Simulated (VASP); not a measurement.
Input of a VASP 6.6.1 run:

File INCAR:

```
SYSTEM = SnOs
ALGO = Normal ; EDIFF = 1E-6
ENCUT = 600 ; GGA = PE
GGA_COMPAT = .False. ; ISIF = 2
ISMEAR = 0 ; LASPH = .True.
LCHARG = .False. ; LREAL = .False.
LWAVE = .False. ; NBANDS = 18
NELM = 120 ; PREC = Accurate
SIGMA = 0.1
```

The input KPOINTS:

```
k-points
0
Gamma
  6 6 6
  0 0 0
```

POSCAR

```
SnOs
1.0
    3.4222284267      0.0000000000      0.0000000000
    0.0000000000      3.4222284267      0.0000000000
    0.0000000000      0.0000000000      3.4222284267
Sn Os
1 1
Direct
    0.0000000000      0.0000000000      0.0000000000
    0.5000000000      0.5000000000      0.5000000000
```

Potentials or basis: VASP PAW PBE potentials, release 64 (Sn_d, Os).

Run with:

```sh
$ cat potpaw_PBE.64/Sn_d/POTCAR potpaw_PBE.64/Os/POTCAR > POTCAR
$ mpirun -np 1 vasp_std > vasp.out
```

**Question.** Estimate the band gap on the k mesh.

**Answer.** Zero (bands 11 and 12 overlap by 0.44 eV).

**Question.** Predict the pressure.

**Answer.** -20.0 GPa.

Caveat: the cell stands under tension; spin-orbit coupling is left out, which moves the levels of the heavy elements.

The PBE single point behind this (2 atoms in its input) took 12 s on one MPI rank of Intel Xeon 8481C. The host was shared, so the time is rough.
